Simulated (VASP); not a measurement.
# Se (P3_121) in VASP: further runs

The runs below take Se through single point, with LDA.

Everything below comes from runs of VASP 6.6.1. Logs are shortened: lines on timing, memory, paths and dates and some standing lists are left out, and cuts for length are marked.

## (1) The cell of the first run

The structure is trigonal, space group P3_121 (No. 152). The conventional cell has a = 3.953 Å, b = 3.953 Å, c = 5.120 Å, α = 90.00°, β = 90.00°, γ = 120.00°. Se (site symmetry 2) has 6 Se at 2.44 to 3.11 Å within 3.2 Å.

## (2) Single point, LDA

Contents of INCAR:

```
  ALGO = Normal
  EDIFF = 1E-6
  ENCUT = 500
  GGA = CA
  GGA_COMPAT = F
  ISIF = 2
  ISMEAR = -1
  LASPH = T
  LCHARG = F
  LREAL = F
  LWAVE = F
  NBANDS = 16
  NELM = 120
  PREC = Accurate
  SIGMA = 0.05
```

Contents of KPOINTS:

```
k-points
0
Gamma
  9 9 6
```

Contents of POSCAR:

```
Se
1.0
    3.9527249541      0.0000000000      0.0000000000
   -1.9763624771      3.4231602244      0.0000000000
    0.0000000000      0.0000000000      5.1202784985
Se
3
Direct
    0.2543464466      0.0000000000      0.3333333333
    0.0000000000      0.2543464466      0.6666666667
    0.7456535534      0.7456535534      1.0000000000
```

Potentials or basis: VASP PAW LDA potentials, release 64 (Se).

Launch:

```
cat potpaw_LDA.64/Se/POTCAR > POTCAR
mpirun -np 1 vasp_std > vasp.out
```

OUTCAR:

```text
EDIFF = 1E-6
   ENCUT = 500
   GGA = CA
   ISIF = 2
   ISMEAR = -1
   LASPH = T
   LREAL = F
   NELM = 120
   PREC = Accurate

 ion  position               nearest neighbor table
   1  0.254  0.000  0.333-   3 2.44   2 2.44
   2  0.000  0.254  0.667-   3 2.44   1 2.44
   3  0.746  0.746  0.000-   1 2.44   2 2.44

  LATTYP: Found a hexagonal cell.
 ALAT       =     3.9527249541
 C/A-ratio  =     1.2953794048

  Lattice vectors:

 A1 = (   3.9527249541,   0.0000000000,   0.0000000000)
 A2 = (  -1.9763624771,   3.4231602244,   0.0000000000)
 A3 = (   0.0000000000,   0.0000000000,   5.1202784985)

Analysis of symmetry for initial positions (statically):
=====================================================================
 Subroutine PRICEL returns:
 Original cell was already a primitive cell.

 Routine SETGRP: Setting up the symmetry group for a
 hexagonal supercell.

 Subroutine GETGRP returns: Found  6 space group operations
 (whereof  2 operations were pure point group operations)
 out of a pool of 24 trial point group operations.

The static configuration has the point symmetry C_2 .
 The point group associated with its full space group is D_3 .

Analysis of symmetry for dynamics (positions and initial velocities):
=====================================================================
 Subroutine PRICEL returns:
 Original cell was already a primitive cell.

 Routine SETGRP: Setting up the symmetry group for a
 hexagonal supercell.

 Subroutine GETGRP returns: Found  6 space group operations
 (whereof  2 operations were pure point group operations)
 out of a pool of 24 trial point group operations.

The dynamic configuration has the point symmetry C_2 .
 The point group associated with its full space group is D_3 .

 Subroutine INISYM returns: Found  6 space group operations
 (whereof  2 operations are pure point group operations),
 and found     1 'primitive' translations

----------------------------------------------------------------------------------------

                                     Primitive cell

  volume of cell :      69.2815

[... 85 lines left out ...]
   LNONCOLLINEAR =      F non collinear calculations
   LSORBIT =      F    spin-orbit coupling
   LASPH  =      T    aspherical Exc in radial PAW
   ENCUT  =  500.0 eV  36.75 Ry    6.06 a.u.   7.21  7.21  9.34*2*pi/ulx,y,z
   NELM   =    120;   NELMIN=  2; NELMDL= -5     # of ELM steps
   EDIFF  = 0.1E-05   stopping-criterion for ELM
   LREAL  =      F    real-space projection
   EDIFFG = 0.1E-04   stopping-criterion for IOM
   NSW    =      0    number of steps for IOM
   IBRION =     -1    ionic relax: 0-MD 1-quasi-New 2-CG
   NFREE  =      0    steps in history (QN), initial steepest desc. (CG)
   ISIF   =      2    stress and relaxation
   ISYM   =      2    0-nonsym 1-usesym 2-fastsym
   POTIM  = 0.5000    time-step for ionic-motion
   TEBEG  =    0.0;   TEEND  =   0.0 temperature during run
   PSTRESS=    0.0 pullay stress
   NELECT =      18.0000    total number of electrons
   NUPDOWN=      -1.0000    fix difference up-down
   EMIN   =  10.00;   EMAX   =-10.00  energy-range for DOS
   EFERMI =   0.00;   METHOD = LEGACY
   ISMEAR =    -1;   SIGMA  =   0.05  broadening in eV -4-tet -1-fermi 0-gaus
   EFERMI_NEDOS =   21; number of points for ismear=-14 and -15
   IALGO  =     38    algorithm
   IMIX   =      4    mixing-type and parameters
     AMIX     =   0.40;   BMIX     =  1.00
     AMIX_MAG =   1.60;   BMIX_MAG =  1.00
  volume/ion in A,a.u.               =      23.09       155.84
  Fermi-wavevector in a.u.,A,eV,Ry     =   1.044624  1.974053 14.847203  1.091239
  Thomas-Fermi vector in A             =   2.179384
   LORBIT       =      0    0 simple, 1 ext, 2 COOP (PROOUT), +10 PAW based schemes
   GGA     = CA    functional components
   LHFCALC =     F    Hartree Fock is set to
   AEXX    =    0.0000 exact exchange contribution
   IVDW    =     0    specifies the selected vdW correction
   LEPSILON=     F    determine dielectric tensor
   LRPA    =     F    only Hartree local field effects (RPA)
 non-spin polarized calculation
  energy-cutoff  :      500.00
  volume of cell :       69.28
 maximum number of plane-waves:      1785
 NGX is ok and might be reduce to    30

 number of electron      18.0000001 magnetization

 Free energy of the ion-electron system (eV)
  ---------------------------------------------------
  ext. energy  EPLUGINS =         0.00000000
  ---------------------------------------------------
  free energy    TOTEN  =       -12.47711265 eV

  energy without entropy =      -12.47681426  energy(sigma->0) =      -12.47696345

 E-fermi :   4.5809     XC(G=0):  -9.9958

 val. band max:        4.4158204752   @ k =   0.3333   0.3333   0.5000
 cond. band min:       4.6984219026   @ k =   0.3333   0.3333   0.5000
 fundamental gap:      0.2826014273
 Fermi energy:         4.5809057745

 k-point     1 :       0.0000    0.0000    0.0000
  band No.  band energies     occupation
      1     -11.9481      2.00000
      2      -7.7452      2.00000
      3      -7.7452      2.00000
      4       0.6435      2.00000
      5       0.9694      2.00000
      6       0.9694      2.00000
[... 433 lines left out ...]
      3      -6.9656      2.00000
      4      -1.3131      2.00000
      5      -0.6998      2.00000
      6       0.5403      2.00000
[... 8 lines left out ...]
     15      13.2320      0.00000
     16      13.9585      0.00000

 [... further k-points ...]

------------------------ aborting loop because EDIFF is reached ----------------------------------------

  FORCE on cell =-STRESS in cart. coord.  units (eV):
  Direction    XX          YY          ZZ          XY          YZ          ZX
  --------------------------------------------------------------------------------------
  -------------------------------------------------------------------------------------
  Total        0.0711794      0.0711794      0.1381504     -0.0000000      0.0000000      0.0000000
  in kB        1.6460681      1.6460681      3.1948131     -0.0000000      0.0000000      0.0000000
  external PRESSURE =       2.1623164 kB  Pullay stress =       0.0000000 kB

 VOLUME and BASIS-vectors are now :
 -----------------------------------------------------------------------------
  energy-cutoff  :      500.00
  volume of cell :       69.28
      direct lattice vectors                 reciprocal lattice vectors
     3.952724954  0.000000000  0.000000000     0.252990029  0.146063861  0.000000000
    -1.976362477  3.423160224  0.000000000     0.000000000  0.292127722  0.000000000
     0.000000000  0.000000000  5.120278499     0.000000000  0.000000000  0.195301877

 POSITION                                       TOTAL-FORCE (eV/Angst)
 -----------------------------------------------------------------------------------
      1.00536      0.00000      1.70676         0.055108     -0.000000     -0.000000
     -0.50268      0.87067      3.41352        -0.027554      0.047725      0.000000
      1.47368      2.55249      0.00000        -0.027554     -0.047725      0.000000
 -----------------------------------------------------------------------------------
    total drift:                               -0.000000     -0.000001      0.000000

  FREE ENERGIE OF THE ION-ELECTRON SYSTEM (eV)
  ---------------------------------------------------
  free  energy   TOTEN  =       -12.4771126463 eV

  energy  without entropy=      -12.4768142565  energy(sigma->0) =      -12.47696345
```

OSZICAR:

```text
N       E                     dE             d eps       ncg     rms          rms(c)
DAV:   1     0.765531525343E+02    0.76553E+02   -0.72100E+03  1984   0.921E+02
DAV:   2    -0.793588623546E+01   -0.84489E+02   -0.80065E+02  2664   0.157E+02
DAV:   3    -0.125368886986E+02   -0.46010E+01   -0.45874E+01  2472   0.410E+01
DAV:   4    -0.125650902454E+02   -0.28202E-01   -0.28197E-01  2640   0.379E+00
DAV:   5    -0.125652596836E+02   -0.16944E-03   -0.16944E-03  2520   0.284E-01    0.766E+00
DAV:   6    -0.125012586162E+02    0.64001E-01   -0.29553E-02  2472   0.106E+00    0.468E+00
DAV:   7    -0.124779927330E+02    0.23266E-01   -0.57663E-02  2336   0.141E+00    0.187E-01
DAV:   8    -0.124770934944E+02    0.89924E-03   -0.82594E-03  2176   0.553E-01    0.110E-01
DAV:   9    -0.124771186268E+02   -0.25132E-04   -0.23788E-04  2896   0.101E-01    0.307E-02
DAV:  10    -0.124771122010E+02    0.64258E-05   -0.26912E-05  2376   0.330E-02    0.601E-03
DAV:  11    -0.124771126463E+02   -0.44528E-06   -0.51492E-06  2672   0.126E-02
   1 F= -.12477113E+02 E0= -.12476963E+02  d E =-.298390E-03
```

stdout:

```text
POSCAR found type information on POSCAR Se
 POSCAR found :  1 types and       3 ions
 scaLAPACK will be used
 LDA part: xc-table for (Slater(with rela. corr.)+CA(PZ))
 , standard interpolation
 POSCAR, INCAR and KPOINTS ok, starting setup
 FFT: planning ... GRIDC
 FFT: planning ... GRID_SOFT
 FFT: planning ... GRID
 WAVECAR not read
 entering main loop
```

It took 44 s on 1 thread of Intel Xeon (Emerald Rapids), shared host; peak memory 0.18 GiB.

What came out:

| Quantity | Value |
| --- | --- |
| Free energy | -12.4771 eV |
| Pressure | 0.2 GPa |
| Largest force | 0.055 eV/Å |
| Band gap on the k mesh | 0.28 eV |

Forces on the atoms (eV/Å):
```
Se   0.055  0.000  0.000
Se  -0.028  0.048  0.000
Se  -0.028 -0.048  0.000
```

A k mesh can miss the band edges.

## (3) Single point, LDA

Contents of INCAR:

```
ALGO     = Normal         # electronic algorithm
EDIFF    = 1E-6           # SCF threshold, eV
ENCUT    = 500            # plane-wave cutoff, eV
GGA      = CA             # functional
GGA_COMPAT= F            
ISIF     = 2              # what is computed and relaxed
ISMEAR   = -1             # smearing method
LASPH    = T              # aspherical terms in the spheres
LCHARG   = F              # write CHGCAR
LREAL    = F              # projectors in reciprocal space
LWAVE    = F              # write WAVECAR
NBANDS   = 16             # bands
NELM     = 120            # most SCF steps
PREC     = Accurate       # precision mode
SIGMA    = 0.05           # smearing width, eV
```

KPOINTS is that of step 2.

Contents of POSCAR:

```
Se
1.0
    3.9534579885      0.0000000000      0.0000000000
   -1.9767289943      3.4237950508      0.0000000000
    0.0000000000      0.0000000000      5.1205317866
Se
3
Direct
    0.2543546533      1.0000000000      0.3333333333
    1.0000000000      0.2543546533      0.6666666667
    0.7456453467      0.7456453467      1.0000000000
```

Potentials or basis: VASP PAW LDA potentials, release 64 (Se).

Launch:

```
cat potpaw_LDA.64/Se/POTCAR > POTCAR
mpirun -np 1 vasp_std > vasp.out
```

Run time: 48 s. Hardware: 1 thread of Intel Xeon 8481C, shared host; peak memory 0.18 GiB.

The run converged. Its results:

```
Free energy            : -12.4772 eV
Pressure               : 0.2 GPa
Largest force          : 0.052 eV/Å
Band gap on the k mesh : 0.28 eV
```

Forces in eV/Å, atoms in the order of the input:
```
Se   0.052  0.000  0.000
Se  -0.026  0.045  0.000
Se  -0.026 -0.045  0.000
```

Stress tensor (GPa, compression positive):
```
0.14 0.00 0.00
0.00 0.14 0.00
0.00 0.00 0.28
```

Levels at points of the mesh, in eV from the valence-band top:
```csv
k point,band 7,band 8,band 9,band 10,band 11,band 12
"(0.00, 0.00, 0.00)",-1.98,-1.98,-0.69,1.32,1.32,2.00
"(0.00, 0.00, 0.50)",-1.52,-1.35,-1.35,0.74,0.75,0.75
```

A k mesh can miss the band edges.
